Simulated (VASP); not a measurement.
Runs of VASP 6.6.1 on Mg2SO. Symmetry: R-3m, No. 166, trigonal system. Conventional cell: a = 3.340 Å, b = 3.340 Å, c = 16.492 Å, α = 90.00°, β = 90.00°, γ = 120.00°. Within 3.0 Å of O (site symmetry -3m) lie 6 Mg at 2.26 Å. Within 3.4 Å of S (site symmetry -3m) lie 6 Mg at 2.48 Å and 6 S at 3.34 Å and 6 O at 3.36 Å. Mg (site symmetry 3m) has 3 O at 2.26 Å and 3 S at 2.48 Å and 3 Mg at 3.05 Å within 3.1 Å. 

```tsv
smearing	gap on the mesh (eV)	pressure (GPa)	largest force (eV/Å)
gaussian 0.01 eV	0.85	-0.7	0.02
methfessel-paxton 0.001 eV	0.85	-0.7	0.02
fermi-dirac 0.5 eV	1.00	(a)	0.20
methfessel-paxton 0.2 eV	0.85	-0.7	0.02
```

Alike in all rows: task single point; level PBEsol; potentials or basis VASP PAW PBE potentials, release 64 (O, S, Mg); no spin polarisation; cell as given; k mesh 6 × 6 × 6; cutoff (eV) 600.

Problem. Estimate the missing entries.

Solution. (a) -0.3.

Caveats: the PAW data sets were made with another functional, which shifts forces and pressure a little; the smearing spreads over this small gap (at least some runs); so wide a smearing shifts energies and pressures (at least some runs).

Time and hardware: 4 timed runs behind this (PBEsol single point; inputs of 4 atoms) needed 86 s to 2.8 min of wall time each, on one MPI rank of Intel Xeon (Emerald Rapids) or Intel Xeon 8481C. Launch command: `mpirun -np 1 vasp_std > vasp.out`. The hosts were shared, so the times are rough.
